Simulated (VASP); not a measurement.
Input of a VASP 6.6.1 run:

File INCAR:

```
PREC = Accurate ; ENCUT = 400
EDIFF = 1E-6 ; ISMEAR = 0
SIGMA = 0.005 ; LREAL = False
LASPH = True ; NELM = 120
ALGO = Normal ; ISIF = 2
LWAVE = False ; LCHARG = False
GGA = PE ; NBANDS = 20
GGA_COMPAT = False ; NELMDL = -8
```

Contents of KPOINTS:

```
regular mesh
0
Gamma
  1 1 1
```

POSCAR

```
AlCl3
1.0
   13.5921454378      0.0000000000      0.0000000000
    0.0000000000     14.0921454378      0.0000000000
    0.0000000000      0.0000000000     14.5921454378
Al Cl
1 3
Direct
    0.5029591600      0.5047498900      0.5006993200
    0.4104941600      0.4307549400      0.5890134800
    0.5360619200      0.4491754900      0.3722766200
    0.5623275600      0.6343240200      0.5407912200
```

Potentials or basis: VASP PAW PBE potentials, release 64 (Al, Cl).

Run with:

```bash
$ cat potpaw_PBE.64/Al/POTCAR potpaw_PBE.64/Cl/POTCAR > POTCAR
$ mpirun -np 1 vasp_gam > vasp.out
```

Estimate the largest force.

0.008 eV/Å.

Predict the gap between the frontier levels.

5.63 eV.

Forces in eV/Å, atoms in the order of the input:
```
Al   0.000  0.000 -0.001
Cl   0.005  0.005 -0.005
Cl  -0.002  0.003  0.008
Cl  -0.003 -0.007 -0.002
```

Timing: the PBE single point behind this (4 atoms in its input) took 2.5 min on one MPI rank of Intel Xeon Platinum 8375C (Ice Lake). The host was shared, so the time is rough.
